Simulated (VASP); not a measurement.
# KC2 in VASP: further runs

Runs on KC2. Level: PBE. Tasks: single point.

All numbers are computed with VASP 6.6.1; they aren't measurements. Logs are shortened: lines on timing, memory, paths and dates and some standing lists are left out, and cuts for length are marked.

## (1) The cell of the first run

The typed cell holds 6 atoms: a = 4.790 Å, b = 4.790 Å, c = 6.199 Å, α = 90.00°, β = 90.00°, γ = 80.72°.

The cell was built from a structure type or drawn by symmetry, and may not be a known phase.

## (2) Single point, PBE

Input file INCAR:

```
PREC     = Accurate       # precision mode
ENCUT    = 910            # plane-wave cutoff, eV
EDIFF    = 1E-6           # SCF threshold, eV
ISMEAR   = 0              # smearing method
SIGMA    = 0.1            # smearing width, eV
LREAL    = F              # projectors in reciprocal space
LASPH    = T              # aspherical terms in the spheres
NELM     = 120            # most SCF steps
ALGO     = Normal         # electronic algorithm
ISIF     = 2              # what is computed and relaxed
LWAVE    = F              # write WAVECAR
LCHARG   = F              # write CHGCAR
GGA      = PE             # functional
NBANDS   = 26             # bands
GGA_COMPAT= F
```

Input file KPOINTS:

```
regular mesh
0
Gamma
  4 4 4
```

Input file POSCAR:

```
KC2
1.0
    3.6499564262     -3.1016974139      0.0000000000
    3.6499564262      3.1016974139      0.0000000000
    0.0000000000      0.0000000000      6.1986177275
K C
2 4
Direct
    0.7499283296      0.2500716704      0.2500000000
    0.2500716704      0.7499283296      0.7500000000
    0.1635217407      0.6636723998      0.2500000000
    0.3363276002      0.8364782593      0.2500000000
    0.8364782593      0.3363276002      0.7500000000
    0.6636723998      0.1635217407      0.7500000000
```

Potentials or basis: VASP PAW PBE potentials, release 64 (K_sv, C_h).

Started as:

```console
> cat potpaw_PBE.64/K_sv/POTCAR potpaw_PBE.64/C_h/POTCAR > POTCAR
> mpirun -np 1 vasp_std > vasp.out
```

OUTCAR:

```text
PREC = Accurate
   ENCUT = 910
   EDIFF = 1E-6
   ISMEAR = 0
   LREAL = F
   LASPH = T
   NELM = 120
   ISIF = 2
   GGA = PE

 ion  position               nearest neighbor table
   1  0.750  0.250  0.250-
   2  0.250  0.750  0.750-
   3  0.164  0.664  0.250-   4 1.26
   4  0.336  0.836  0.250-   3 1.26
   5  0.836  0.336  0.750-   6 1.26
   6  0.664  0.164  0.750-   5 1.26

  LATTYP: Found a base centered orthorhombic cell.
 ALAT       =     6.2033948278
 B/A-ratio  =     1.1767609599
 C/A-ratio  =     0.9992299216

  Lattice vectors:

 A1 = (  -3.6499564262,  -3.1016974139,   0.0000000000)
 A2 = (   3.6499564262,  -3.1016974139,   0.0000000000)
 A3 = (   0.0000000000,   0.0000000000,   6.1986177275)

Analysis of symmetry for initial positions (statically):
=====================================================================
 Subroutine PRICEL returns:
 Original cell was already a primitive cell.

 Routine SETGRP: Setting up the symmetry group for a
 base centered orthorhombic supercell.

 Subroutine GETGRP returns: Found  8 space group operations
 (whereof  4 operations were pure point group operations)
 out of a pool of  8 trial point group operations.

The static configuration has the point symmetry C_2h.
 The point group associated with its full space group is D_2h.

Analysis of symmetry for dynamics (positions and initial velocities):
=====================================================================
 Subroutine PRICEL returns:
 Original cell was already a primitive cell.

 Routine SETGRP: Setting up the symmetry group for a
 base centered orthorhombic supercell.

 Subroutine GETGRP returns: Found  8 space group operations
 (whereof  4 operations were pure point group operations)
 out of a pool of  8 trial point group operations.

The dynamic configuration has the point symmetry C_2h.
 The point group associated with its full space group is D_2h.

 Subroutine INISYM returns: Found  8 space group operations
 (whereof  4 operations are pure point group operations),
 and found     1 'primitive' translations

----------------------------------------------------------------------------------------

                                     Primitive cell

  volume of cell :     140.3499

  direct lattice vectors                    reciprocal lattice vectors
     3.649956426 -3.101697414  0.000000000     0.136987937 -0.161202056  0.000000000
     3.649956426  3.101697414  0.000000000     0.136987937  0.161202056  0.000000000
     0.000000000  0.000000000  6.198617728     0.000000000  0.000000000  0.161326290

  length of vectors
     4.789854774  4.789854774  6.198617728     0.211546207  0.211546207  0.161326290

  position of ions in fractional coordinates (direct lattice)
     0.749928330  0.250071670  0.250000000
     0.250071670  0.749928330  0.750000000
     0.163521741  0.663672400  0.250000000
     0.336327600  0.836478259  0.250000000
     0.836478259  0.336327600  0.750000000
     0.663672400  0.163521741  0.750000000

  ion indices of the primitive-cell ions
   primitive index   ion index
                 1           1
                 2           2
                 3           3
                 4           4
                 5           5
                 6           6

----------------------------------------------------------------------------------------

 KPOINTS: regular mesh

Automatic generation of k-mesh.
 Grid dimensions read from file:
 generate k-points for:    4    4    4

 Generating k-lattice:

  Cartesian coordinates                     Fractional coordinates (reciprocal lattice)
     0.034246984 -0.040300514  0.000000000     0.250000000 -0.000000000  0.000000000
     0.034246984  0.040300514  0.000000000    -0.000000000  0.250000000  0.000000000
     0.000000000  0.000000000  0.040331572     0.000000000  0.000000000  0.250000000

  Length of vectors
     0.052886552  0.052886552  0.040331572

  Shift w.r.t. Gamma in fractional coordinates (k-lattice)
     0.000000000  0.000000000  0.000000000

 Subroutine IBZKPT returns following result:
 ===========================================

 Found     21 irreducible k-points:

 Following reciprocal coordinates:
            Coordinates               Weight
  0.000000  0.000000  0.000000      1.000000
  0.250000  0.000000  0.000000      4.000000
  0.500000  0.000000  0.000000      2.000000
  0.250000  0.250000  0.000000      2.000000
  0.500000  0.250000  0.000000      4.000000
 -0.250000  0.250000  0.000000      2.000000
[... 13 lines left out ...]
 -0.250000  0.250000  0.500000      2.000000
  0.500000  0.500000  0.500000      1.000000
   k-points           NKPTS =     21   k-points in BZ     NKDIM =     21   number of bands    NBANDS=     26
   number of dos      NEDOS =    301   number of ions     NIONS =      6
   total plane-waves  NPLWV = 147456
   dimension x,y,z NGX =    48 NGY =   48 NGZ =   64
   dimension x,y,z NGXF=    96 NGYF=   96 NGZF=  128
   ions per type =               2   4
   NGX,Y,Z   is equivalent  to a cutoff of  16.66, 16.66, 17.16 a.u.
   NGXF,Y,Z  is equivalent  to a cutoff of  33.32, 33.32, 34.33 a.u.
 SYSTEM =  unknown system
   PREC   = accura    normal or accurate (medium, high low for compatibility)
   ISTART =      0    job   : 0-new  1-cont  2-samecut
   ICHARG =      2    charge: 1-file 2-atom 10-const
   ISPIN  =      1    spin polarized calculation?
   LNONCOLLINEAR =      F non collinear calculations
   LSORBIT =      F    spin-orbit coupling
   LASPH  =      T    aspherical Exc in radial PAW
   ENCUT  =  910.0 eV  66.88 Ry    8.18 a.u.  11.78 11.78 15.25*2*pi/ulx,y,z
   NELM   =    120;   NELMIN=  2; NELMDL= -5     # of ELM steps
   EDIFF  = 0.1E-05   stopping-criterion for ELM
   LREAL  =      F    real-space projection
   EDIFFG = 0.1E-04   stopping-criterion for IOM
   NSW    =      0    number of steps for IOM
   IBRION =     -1    ionic relax: 0-MD 1-quasi-New 2-CG
   NFREE  =      0    steps in history (QN), initial steepest desc. (CG)
   ISIF   =      2    stress and relaxation
   ISYM   =      2    0-nonsym 1-usesym 2-fastsym
   POTIM  = 0.5000    time-step for ionic-motion
   TEBEG  =    0.0;   TEEND  =   0.0 temperature during run
   PSTRESS=    0.0 pullay stress
   NELECT =      34.0000    total number of electrons
   NUPDOWN=      -1.0000    fix difference up-down
   EMIN   =  10.00;   EMAX   =-10.00  energy-range for DOS
   EFERMI =   0.00;   METHOD = LEGACY
   ISMEAR =     0;   SIGMA  =   0.10  broadening in eV -4-tet -1-fermi 0-gaus
   EFERMI_NEDOS =   21; number of points for ismear=-14 and -15
   IALGO  =     38    algorithm
   IMIX   =      4    mixing-type and parameters
     AMIX     =   0.40;   BMIX     =  1.00
     AMIX_MAG =   1.60;   BMIX_MAG =  1.00
  volume/ion in A,a.u.               =      23.39       157.85
  Fermi-wavevector in a.u.,A,eV,Ry     =   1.020541  1.928543 14.170523  1.041504
  Thomas-Fermi vector in A             =   2.154116
   LORBIT       =      0    0 simple, 1 ext, 2 COOP (PROOUT), +10 PAW based schemes
   GGA     = PE    functional components
   LHFCALC =     F    Hartree Fock is set to
   AEXX    =    0.0000 exact exchange contribution
   IVDW    =     0    specifies the selected vdW correction
   LEPSILON=     F    determine dielectric tensor
   LRPA    =     F    only Hartree local field effects (RPA)
 non-spin polarized calculation
 Gauss-broadening in eV      SIGMA  =   0.10
  energy-cutoff  :      910.00
  volume of cell :      140.35
 maximum number of plane-waves:      8770
   NGX = 23   NGY = 23   NGZ = 31

 number of electron      34.0000000 magnetization

 Free energy of the ion-electron system (eV)
  ---------------------------------------------------
  ext. energy  EPLUGINS =         0.00000000
  ---------------------------------------------------
  free energy    TOTEN  =       -30.93874194 eV

  energy without entropy =      -30.88031220  energy(sigma->0) =      -30.90952707

 E-fermi :  -2.1069     XC(G=0):  -7.4988

 val. band max:       -2.1086759145   @ k =   0.2500   0.2500   0.2500
 cond. band min:      -2.0994499534   @ k =   0.5000   0.0000   0.2500
 fundamental gap:      0.0092259611
 Fermi energy:        -2.1069472429

 k-point     1 :       0.0000    0.0000    0.0000
  band No.  band energies     occupation
      1     -29.6663      2.00000
      2     -29.6560      2.00000
      3     -13.8588      2.00000
      4     -13.7794      2.00000
      5     -13.2321      2.00000
      6     -13.1960      2.00000
[... 18 lines left out ...]
     25       7.3383      0.00000
     26       7.6928      0.00000

 k-point     2 :       0.2500    0.0000    0.0000
  band No.  band energies     occupation
      1     -29.6641      2.00000
      2     -29.6568      2.00000
      3     -13.9351      2.00000
      4     -13.8894      2.00000
      5     -13.2147      2.00000
      6     -13.1929      2.00000
[... 18 lines left out ...]
     25       7.3268      0.00000
     26       7.3672      0.00000

 k-point     3 :       0.5000    0.0000    0.0000
  band No.  band energies     occupation
      1     -29.6598      2.00000
      2     -29.6598      2.00000
      3     -13.9862      2.00000
      4     -13.9860      2.00000
      5     -13.1824      2.00000
      6     -13.1823      2.00000
[... 18 lines left out ...]
     25       6.7195      0.00000
     26       6.7215      0.00000

 k-point     4 :       0.2500    0.2500    0.0000
  band No.  band energies     occupation
      1     -29.6637      2.00000
      2     -29.6560      2.00000
      3     -13.8628      2.00000
      4     -13.8139      2.00000
      5     -13.2135      2.00000
      6     -13.2134      2.00000
[... 18 lines left out ...]
     25       7.3962      0.00000
     26       7.9239      0.00000
[... 409 lines left out ...]
      1     -29.6591      2.00000
      2     -29.6591      2.00000
      3     -14.0321      2.00000
      4     -14.0321      2.00000
      5     -13.2076      2.00000
      6     -13.2076      2.00000
[... 18 lines left out ...]
     25       6.9832      0.00000
     26       6.9832      0.00000

 k-point    20 :      -0.2500    0.2500    0.5000
  band No.  band energies     occupation
      1     -29.6597      2.00000
      2     -29.6597      2.00000
      3     -14.0828      2.00000
      4     -14.0828      2.00000
      5     -13.2051      2.00000
      6     -13.2051      2.00000
[... 18 lines left out ...]
     25       7.6814      0.00000
     26       7.7240      0.00000

 k-point    21 :       0.5000    0.5000    0.5000
  band No.  band energies     occupation
      1     -29.6585      2.00000
      2     -29.6585      2.00000
      3     -13.9464      2.00000
      4     -13.9464      2.00000
      5     -13.2322      2.00000
      6     -13.2322      2.00000
[... 18 lines left out ...]
     25       6.7200      0.00000
     26       6.7200      0.00000

------------------------ aborting loop because EDIFF is reached ----------------------------------------

  FORCE on cell =-STRESS in cart. coord.  units (eV):
  Direction    XX          YY          ZZ          XY          YZ          ZX
  --------------------------------------------------------------------------------------
  -------------------------------------------------------------------------------------
  Total        0.1713584     -0.0489746     -0.0324243      0.0000000      0.0000000      0.0000000
  in kB        1.9561581     -0.5590738     -0.3701423      0.0000000      0.0000000      0.0000000
  external PRESSURE =       0.3423140 kB  Pullay stress =       0.0000000 kB

 VOLUME and BASIS-vectors are now :
 -----------------------------------------------------------------------------
  energy-cutoff  :      910.00
  volume of cell :      140.35
      direct lattice vectors                 reciprocal lattice vectors
     3.649956426 -3.101697414  0.000000000     0.136987937 -0.161202056  0.000000000
     3.649956426  3.101697414  0.000000000     0.136987937  0.161202056  0.000000000
     0.000000000  0.000000000  6.198617728     0.000000000  0.000000000  0.161326290

 POSITION                                       TOTAL-FORCE (eV/Angst)
 -----------------------------------------------------------------------------------
      3.64996     -1.55040      1.54965        -0.000000     -0.000239      0.000000
      3.64996      1.55040      4.64896        -0.000000      0.000239      0.000000
      3.01922      1.55132      1.54965         0.048699     -0.000135      0.000000
      4.28069      1.55132      1.54965        -0.048699     -0.000135      0.000000
      4.28069     -1.55132      4.64896        -0.048699      0.000135      0.000000
      3.01922     -1.55132      4.64896         0.048699      0.000135      0.000000
 -----------------------------------------------------------------------------------
    total drift:                               -0.000000     -0.000000      0.000000

  FREE ENERGIE OF THE ION-ELECTRON SYSTEM (eV)
  ---------------------------------------------------
  free  energy   TOTEN  =       -30.9387419404 eV

  energy  without entropy=      -30.8803122029  energy(sigma->0) =      -30.90952707
```

It took 1.9 min on 1 thread of AMD EPYC 9R45 (Zen 5), shared host; peak memory 0.42 GiB.

Results:

| Property | Result |
| --- | --- |
| Free energy | -30.9387 eV |
| Pressure | 0.0 GPa |
| Largest force | 0.049 eV/Å |
| Band gap on the k mesh | zero (bands 17 and 18 overlap by 0.37 eV) |

Forces on the atoms (eV/Å):
```
K    0.000  0.000  0.000
K    0.000  0.000  0.000
C    0.049  0.000  0.000
C   -0.049  0.000  0.000
C   -0.049  0.000  0.000
C    0.049  0.000  0.000
```

Caveat: the cutoff is under 1.25 times the usual one of these potentials, so pressure, stress and relaxed cells hold a basis-set (Pulay) error.

(Part 1 of 2 ends here.)
